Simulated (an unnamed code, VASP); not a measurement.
# Ti3B4 in VASP and in the unnamed code

INCAR

```
PREC = Accurate
ENCUT = 500
EDIFF = 1E-7
ISMEAR = 0
SIGMA = 0.1
LREAL = F
LASPH = T
NELM = 120
ALGO = Normal
ISIF = 3
LWAVE = F
LCHARG = F
GGA = PE
IBRION = 2
NSW = 100
EDIFFG = -0.01
GGA_COMPAT = F
NELMIN = 4
```

Contents of KPOINTS:

```
regular mesh
0
Gamma
  12 12 8
```

POSCAR

```
Ti3B4
1.0
    4.7621494150      0.0000000000      0.0000000000
   -2.3810747075      4.1241423700      0.0000000000
    0.0000000000      0.0000000000      4.4440704753
Ti B
3 4
Direct
    0.5000000000      0.0000000000      0.5000000000
    0.0000000000      0.5000000000      0.5000000000
    0.5000000000      0.5000000000      0.5000000000
    0.5000000000      0.0000000000      0.0000000000
    0.0000000000      0.5000000000      0.0000000000
    0.5000000000      0.5000000000      0.0000000000
    0.0000000000      0.0000000000      0.0000000000
```

Input for the unnamed code:

```yaml
crystal:
  lattice:
    - [4.762149415, 0.0, 0.0]
    - [-2.3810747075, 4.12414237, 0.0]
    - [0.0, 0.0, 4.4440704753]
  atoms:
    - { symbol: Ti, position: [0.5, 0.0, 0.5] }
    - { symbol: Ti, position: [0.0, 0.5, 0.5] }
    - { symbol: Ti, position: [0.5, 0.5, 0.5] }
    - { symbol: B, position: [0.5, 0.0, 0.0] }
    - { symbol: B, position: [0.0, 0.5, 0.0] }
    - { symbol: B, position: [0.5, 0.5, 0.0] }
    - { symbol: B, position: [0.0, 0.0, 0.0] }
basis:
  ecutwfc: 420
kpoints:
  mp_grid: { grid: [12, 12, 8] }
hamiltonian:
  xc: pbe
scf:
  occupations: { method: gaussian, width: 0.1 }
output:
  forces: true
  stress: true
  eigenvalues: true
  write_density: true
  write_potential: true
  elf: true
  volumetric_format: npy
relax:
  adjacent_minimum: "off"
  f_tol: 0.01
  max_steps: 80
  cell: { stress_tol: 0.05 }
```

Alike in both runs: task relaxation of cell and atoms; functional PBE; k mesh 12 × 12 × 8; occupations gaussian, width 0.1 eV; no spin polarisation.

|  | VASP | unnamed code |
| --- | --- | --- |
| version | VASP 6.6.1 | unnamed code |
| potentials or method | VASP PAW PBE potentials, release 64 (Ti_sv, B) | scalar-relativistic, plane waves, PAW |
| plane-wave cutoff (eV) | 500 | 420 |
| valence electrons in the cell | 48 | 48 |

```csv
,VASP,unnamed code,unnamed code less VASP
"gap on the k mesh at the Fermi level, each at its own relaxed structure (eV)",none,none,-
relaxed volume (Å³/atom),12.41,12.41,+0.003
relaxed length of the cell vector where the two differ most in proportion (Å),4.435,4.437,+0.0023
```

A gap of «none» marks a metal or a gap that the smearing closes.

Run times:

- unnamed code: 128 s of wall time on 1 thread of an Intel Xeon at 2.5 GHz (Skylake/Cascade Lake), started by `dft run input.yaml --threads 1 --pin off --max-ram 2560MiB --backend cpu --events-out ev --progress --plain --runs-dir out`.

Each time is that of a single run on a shared host, so it is rough. The unnamed code's time covers its whole relaxation, of 4 steps. The unnamed code was a development build.
